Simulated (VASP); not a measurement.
Write the native input for VASP 6.6.1 that does the following.

```yaml
Task: single point
Functional: PBE
Potentials_or_basis: VASP PAW PBE potentials, release 64 (Ti_sv, Hf_pv, O)
Cutoff: 600 eV
k_mesh: 4 × 4 × 4
Occupations: gaussian, width 0.1 eV
Spin: no spin polarisation
Dipole_correction: no
Further_INCAR_settings: ALGO = Normal; EDIFF = 1e-06; NBANDS = 57
```

The structure of Hf3TiO8 lies in POSCAR:

```
Hf3TiO8
1.0
    3.5580193300      3.5580193300      0.0000000000
   -3.5580193300      3.5580193300      0.0000000000
    0.0000000000      0.0000000000      5.1718612100
Ti Hf O
1 3 8
Direct
    0.0000000000      0.5000000000      0.5000000000
    0.5000000000      0.0000000000      0.5000000000
    0.0000000000      0.0000000000      0.0000000000
    0.5000000000      0.5000000000      0.0000000000
    0.2500000000      0.2500000000      0.6972078800
    0.7500000000      0.7500000000      0.6972078800
    0.2500000000      0.7500000000      0.8027921200
    0.7500000000      0.2500000000      0.8027921200
    0.2500000000      0.7500000000      0.3027921200
    0.7500000000      0.2500000000      0.3027921200
    0.2500000000      0.2500000000      0.1972078800
    0.7500000000      0.7500000000      0.1972078800
```

These files were run (other wordings do the same):

INCAR

```
SYSTEM = Hf3TiO8
PREC = Accurate
ENCUT = 600
EDIFF = 1E-6
ISMEAR = 0
SIGMA = 0.1
LREAL = .False.
LASPH = .True.
NELM = 120
ALGO = Normal
ISIF = 2
LWAVE = .False.
LCHARG = .True.
GGA = PE
LELF = .True.
LVHAR = .True.
NBANDS = 57
GGA_COMPAT = .False.
```

KPOINTS

```
Automatic mesh
0
Gamma
  4 4 4
  0 0 0
```

Potentials or basis: VASP PAW PBE potentials, release 64 (Ti_sv, Hf_pv, O).

Run with:

```bash
$ cat potpaw_PBE.64/Ti_sv/POTCAR potpaw_PBE.64/Hf_pv/POTCAR potpaw_PBE.64/O/POTCAR > POTCAR
$ mpirun -np 1 vasp_std > vasp.out
```

It gave:

The pressure is -1.4 GPa and the largest force is 1.492 eV/Å. The band gap on the k mesh is 2.28 eV (least direct gap 2.47 eV).

Caveat: spin-orbit coupling is left out, which moves the levels of the heavy elements; forces of over 1 eV/Å act on the atoms, so gaps and moduli don't describe the material at rest.

Run time: 5.6 min on 1 thread of Oxide Virtual Turin-like Processor, with other jobs on the host, peak memory 0.3 GiB.
